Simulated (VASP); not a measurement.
# MoS2 in VASP: single point with PBEsol

Aim: the single point of MoS2 with PBEsol.

Everything below comes from runs of VASP 6.6.1. Logs are shortened: lines on timing, memory, paths and dates and some standing lists are left out, and cuts for length are marked.

## Step 1: The cell of the first run

The cell holds a sheet with vacuum, 3 atoms: a = 3.141 Å, b = 3.141 Å, c = 30.040 Å, α = 90.00°, β = 90.00°, γ = 120.00°.

## Step 2: Single point, PBEsol

INCAR

```
SYSTEM = MoS2
PREC     = Accurate       ! precision mode
ENCUT    = 400            ! plane-wave cutoff, eV
EDIFF    = 1E-6           ! SCF threshold, eV
ISMEAR   = 0              ! smearing method
SIGMA    = 0.03           ! smearing width, eV
LREAL    = .False.        ! projectors in reciprocal space
LASPH    = .True.         ! aspherical terms in the spheres
NELM     = 120            ! most SCF steps
ALGO     = Normal         ! electronic algorithm
ISIF     = 2              ! what is computed and relaxed
LWAVE    = .False.        ! write WAVECAR
LCHARG   = .False.        ! write CHGCAR
LDIPOL   = .True.       
IDIPOL   = 3            
DIPOL    = 0.5 0.5 0.285
GGA      = PS             ! functional
NBANDS   = 20             ! bands
GGA_COMPAT= .False.      
NELMDL   = -8
```

KPOINTS

```
regular mesh
0
Gamma
  12 12 1
  0 0 0
```

POSCAR

```
MoS2
1.0
    3.1406558088      0.0000000000      0.0000000000
   -1.5703279044      2.7198877150      0.0000000000
    0.0000000000      0.0000000000     30.0399999981
S Mo
2 1
Direct
    0.6666666667      0.3333333333      0.2330742911
    0.6666666667      0.3333333333      0.3368324999
    0.3333333333      0.6666666667      0.2849533955
```

Potentials or basis: VASP PAW PBE potentials, release 64 (S, Mo_sv).

Command:

```
> cat potpaw_PBE.64/S/POTCAR potpaw_PBE.64/Mo_sv/POTCAR > POTCAR
> mpirun -np 1 vasp_std > vasp.out
```

OUTCAR:

```text
SYSTEM = MoS2
   PREC = Accurate
   ENCUT = 400
   EDIFF = 1E-6
   ISMEAR = 0
   LREAL = .False.
   LASPH = .True.
   NELM = 120
   ISIF = 2
   GGA = PS
   NELMDL = -8

 ion  position               nearest neighbor table
   1  0.667  0.333  0.233-   3 2.39   3 2.39   3 2.39
   2  0.667  0.333  0.337-   3 2.39   3 2.39   3 2.39
   3  0.333  0.667  0.285-   1 2.39   2 2.39   1 2.39   2 2.39   1 2.39   2 2.39

  LATTYP: Found a hexagonal cell.
 ALAT       =     3.1406558088
 C/A-ratio  =     9.5648812945

  Lattice vectors:

 A1 = (   3.1406558088,   0.0000000000,   0.0000000000)
 A2 = (  -1.5703279044,   2.7198877150,   0.0000000000)
 A3 = (   0.0000000000,   0.0000000000,  30.0399999981)

Analysis of symmetry for initial positions (statically):
=====================================================================
 Subroutine PRICEL returns:
 Original cell was already a primitive cell.

 Routine SETGRP: Setting up the symmetry group for a
 hexagonal supercell.

 Subroutine GETGRP returns: Found 12 space group operations
 (whereof  6 operations were pure point group operations)
 out of a pool of 24 trial point group operations.

The static configuration has the point symmetry C_3v.
 The point group associated with its full space group is D_3h.

Analysis of symmetry for dynamics (positions and initial velocities):
=====================================================================
 Subroutine PRICEL returns:
 Original cell was already a primitive cell.

 Routine SETGRP: Setting up the symmetry group for a
 hexagonal supercell.

 Subroutine GETGRP returns: Found 12 space group operations
 (whereof  6 operations were pure point group operations)
 out of a pool of 24 trial point group operations.

The dynamic configuration has the point symmetry C_3v.
 The point group associated with its full space group is D_3h.

 Subroutine INISYM returns: Found 12 space group operations
 (whereof  6 operations are pure point group operations),
 and found     1 'primitive' translations

----------------------------------------------------------------------------------------

                                     Primitive cell

  volume of cell :     256.6086

  direct lattice vectors                    reciprocal lattice vectors
     3.140655809  0.000000000  0.000000000     0.318404837  0.183831118  0.000000000
[... 84 lines left out ...]
   EDIFFG = 0.1E-04   stopping-criterion for IOM
   NSW    =      0    number of steps for IOM
   IBRION =     -1    ionic relax: 0-MD 1-quasi-New 2-CG
   NFREE  =      0    steps in history (QN), initial steepest desc. (CG)
   ISIF   =      2    stress and relaxation
   ISYM   =      2    0-nonsym 1-usesym 2-fastsym
   POTIM  = 0.5000    time-step for ionic-motion
   TEBEG  =    0.0;   TEEND  =   0.0 temperature during run
   PSTRESS=    0.0 pullay stress
   NELECT =      26.0000    total number of electrons
   NUPDOWN=      -1.0000    fix difference up-down
   EMIN   =  10.00;   EMAX   =-10.00  energy-range for DOS
   EFERMI =   0.00;   METHOD = LEGACY
   ISMEAR =     0;   SIGMA  =   0.03  broadening in eV -4-tet -1-fermi 0-gaus
   EFERMI_NEDOS =   21; number of points for ismear=-14 and -15
   IALGO  =     38    algorithm
   IMIX   =      4    mixing-type and parameters
     AMIX     =   0.40;   BMIX     =  1.00
     AMIX_MAG =   1.60;   BMIX_MAG =  1.00
  volume/ion in A,a.u.               =      85.54       577.23
  Fermi-wavevector in a.u.,A,eV,Ry     =   0.763207  1.442252  7.925183  0.582485
  Thomas-Fermi vector in A             =   1.862838
   LORBIT       =      0    0 simple, 1 ext, 2 COOP (PROOUT), +10 PAW based schemes
   GGA     = PS    functional components
   LHFCALC =     F    Hartree Fock is set to
   AEXX    =    0.0000 exact exchange contribution
   IVDW    =     0    specifies the selected vdW correction
   LEPSILON=     F    determine dielectric tensor
   LRPA    =     F    only Hartree local field effects (RPA)
 non-spin polarized calculation
 Gauss-broadening in eV      SIGMA  =   0.03
  energy-cutoff  :      400.00
  volume of cell :      256.61
 maximum number of plane-waves:      4686
   NGX = 11   NGY = 11   NGZ = 97

 dipolmoment           0.000000      0.000000     -0.000006 electrons x Angstroem

 number of electron      26.0000005 magnetization

 dipolmoment           0.000000      0.000000      0.000004 electrons x Angstroem

 Free energy of the ion-electron system (eV)
  ---------------------------------------------------
  ext. energy  EPLUGINS =         0.00000000
  ---------------------------------------------------
  free energy    TOTEN  =       -23.42293044 eV

  energy without entropy =      -23.42293044  energy(sigma->0) =      -23.42293044

 E-fermi :  -2.9691     XC(G=0):  -2.6015

 val. band max:       -3.2935171564   @ k =   0.3333   0.3333   0.0000
 cond. band min:      -1.4823358350   @ k =   0.3333   0.3333   0.0000
 fundamental gap:      1.8111813214
 Fermi energy:        -2.9690701106

 k-point     1 :       0.0000    0.0000    0.0000
  band No.  band energies     occupation
      1     -63.9872      2.00000
      2     -38.2026      2.00000
      3     -37.9382      2.00000
      4     -37.9382      2.00000
      5     -17.5146      2.00000
      6     -16.1539      2.00000
[... 426 lines left out ...]
     19       4.3406      0.00000
     20       6.3811      0.00000

------------------------ aborting loop because EDIFF is reached ----------------------------------------

 vacuum level on the upper side and lower side of the slab       (xc-potential included)        -0.007        -0.007

  FORCE on cell =-STRESS in cart. coord.  units (eV):
  Direction    XX          YY          ZZ          XY          YZ          ZX
  --------------------------------------------------------------------------------------
  -------------------------------------------------------------------------------------
  Total       -0.0900033     -0.0900033     -0.1074583      0.0000000      0.0000000      0.0000000
  in kB       -0.5619502     -0.5619502     -0.6709334      0.0000000      0.0000000      0.0000000
  external PRESSURE =      -0.5982779 kB  Pullay stress =       0.0000000 kB

 VOLUME and BASIS-vectors are now :
 -----------------------------------------------------------------------------
  energy-cutoff  :      400.00
  volume of cell :      256.61
      direct lattice vectors                 reciprocal lattice vectors
     3.140655809  0.000000000  0.000000000     0.318404837  0.183831118  0.000000000
    -1.570327904  2.719887715  0.000000000     0.000000000  0.367662236  0.000000000
     0.000000000  0.000000000 30.039999998     0.000000000  0.000000000  0.033288948

 POSITION                                       TOTAL-FORCE (eV/Angst)
 -----------------------------------------------------------------------------------
      1.57033      0.90663      7.00155        -0.000000     -0.000000     -0.002069
      1.57033      0.90663     10.11845        -0.000000     -0.000000      0.002069
     -0.00000      1.81326      8.56000         0.000000      0.000000     -0.000000
 -----------------------------------------------------------------------------------
    total drift:                                0.000001     -0.000000      0.000062

  FREE ENERGIE OF THE ION-ELECTRON SYSTEM (eV)
  ---------------------------------------------------
  free  energy   TOTEN  =       -23.4229304401 eV

  energy  without entropy=      -23.4229304401  energy(sigma->0) =      -23.42293044

 vacuum level on the upper side and lower side of the slab         2.638         2.638
```

OSZICAR:

```text
N       E                     dE             d eps       ncg     rms          rms(c)
DAV:   1     0.130520424912E+03    0.13052E+03   -0.11744E+04  1064   0.795E+02
DAV:   2    -0.139151676033E+02   -0.14444E+03   -0.13975E+03  1072   0.194E+02
DAV:   3    -0.247361955811E+02   -0.10821E+02   -0.10756E+02  1016   0.492E+01
[... 18 lines left out ...]
DAV:  22    -0.234229144063E+02   -0.95914E-05   -0.22637E-07   732   0.237E-03    0.880E-04
DAV:  23    -0.234229232570E+02   -0.88507E-05   -0.26003E-07   684   0.159E-03    0.532E-04
DAV:  24    -0.234229279738E+02   -0.47168E-05   -0.13805E-07   700   0.916E-04    0.405E-04
DAV:  25    -0.234229296095E+02   -0.16357E-05   -0.23144E-08   572   0.460E-04    0.285E-04
DAV:  26    -0.234229304401E+02   -0.83055E-06   -0.91241E-09   508   0.332E-04
   1 F= -.23422930E+02 E0= -.23422930E+02  d E =-.376029E-54
```

It took 71 s on 1 thread of Intel Xeon (Emerald Rapids), shared host; peak memory 0.29 GiB.

Results:

* Free energy: -23.4229 eV
* Band gap on the k mesh: 1.81 eV

Forces on the atoms (eV/Å):
```
S    0.000  0.000 -0.002
S    0.000  0.000  0.002
Mo   0.000  0.000  0.000
```

Caveat: the PAW data sets were made with another functional, which shifts forces and pressure a little.
